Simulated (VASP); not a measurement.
A run of VASP 6.6.1 is set up as follows.

INCAR

```
PREC = Accurate
ENCUT = 520
EDIFF = 1E-6
ISMEAR = -1
SIGMA = 0.02
LREAL = Auto
LASPH = True
NELM = 60
ALGO = Normal
ISIF = 2
LWAVE = False
LCHARG = True
GGA = PE
LELF = True
LVHAR = True
NBANDS = 86
```

KPOINTS

```
regular mesh
0
Gamma
  2 2 2
```

POSCAR

```
MnIn7As8
1.0
    0.0000000000      6.0580000000      6.0580000000
    6.0580000000      0.0000000000      6.0580000000
    6.0580000000      6.0580000000      0.0000000000
As In Mn
8 7 1
Direct
    0.3637882900      0.3728629900      0.3772378200
    0.3783733900      0.3814321900      0.8632141500
    0.3745634000      0.8674878200      0.3767259200
    0.3804815000      0.8723502200      0.8781928100
    0.8702597200      0.3828158400      0.3717652900
    0.8747866400      0.3707797800      0.8731459600
    0.8685182200      0.8769618600      0.3809711200
    0.8641047000      0.8794391700      0.8779602100
    0.9878326100      0.0081248400      0.9939113200
    0.9993366000      0.9984084200      0.4984479000
    0.9946676300      0.5035356700      0.9993175100
    0.9944066900      0.5021204900      0.5035887500
    0.4979892700      0.0034810700      0.9897081300
    0.4949920700      0.9956760400      0.5049658500
    0.5024390400      0.4988552800      0.4988685200
    0.5031331700      0.4991482300      0.0014780000
```

Potentials or basis: VASP PAW PBE potentials, release 64 (As, In_d, Mn_pv).

Run with:

```bash
$ cat potpaw_PBE.64/As/POTCAR potpaw_PBE.64/In_d/POTCAR potpaw_PBE.64/Mn_pv/POTCAR > POTCAR
$ mpirun -np 1 vasp_std > vasp.out
```

Q: Predict the band gap on the k mesh.

A: Zero (bands 72 and 73 overlap by 0.04 eV).

Q: Estimate the pressure.

A: 1.9 GPa.

Q: What does it give for the largest force?

A: 2.235 eV/Å.

Forces in eV/Å, atoms in the order of the input:
```
As  -1.069 -0.548  1.493
As   1.536  1.346  0.415
As   0.092 -0.421  0.465
As  -1.141  0.300 -1.898
As  -0.390  0.445 -0.093
As   1.650 -1.107 -0.721
As  -0.422 -0.373  0.164
As  -0.554  0.072  0.226
In  -0.190  1.078 -0.323
In   0.342  0.031  0.231
In  -0.097  0.056  0.187
In  -0.008 -0.482  0.053
In   0.954  0.487  0.021
In  -0.199 -0.159  0.026
In  -0.456 -0.541 -0.110
Mn  -0.048 -0.184 -0.137
```

Caveat: the k points lie up to 0.45 Å⁻¹ apart; spin-orbit coupling is left out, which moves the levels of the heavy elements; the run has no spin polarisation. Spin polarisation is off, so any magnetic state and its effect on volume and gap are missing.

Cost: the PBE single point behind this (16 atoms in its input) took 11 min on one MPI rank of Intel Xeon Platinum 8259CL (Skylake/Cascade Lake). The host was shared with other jobs.
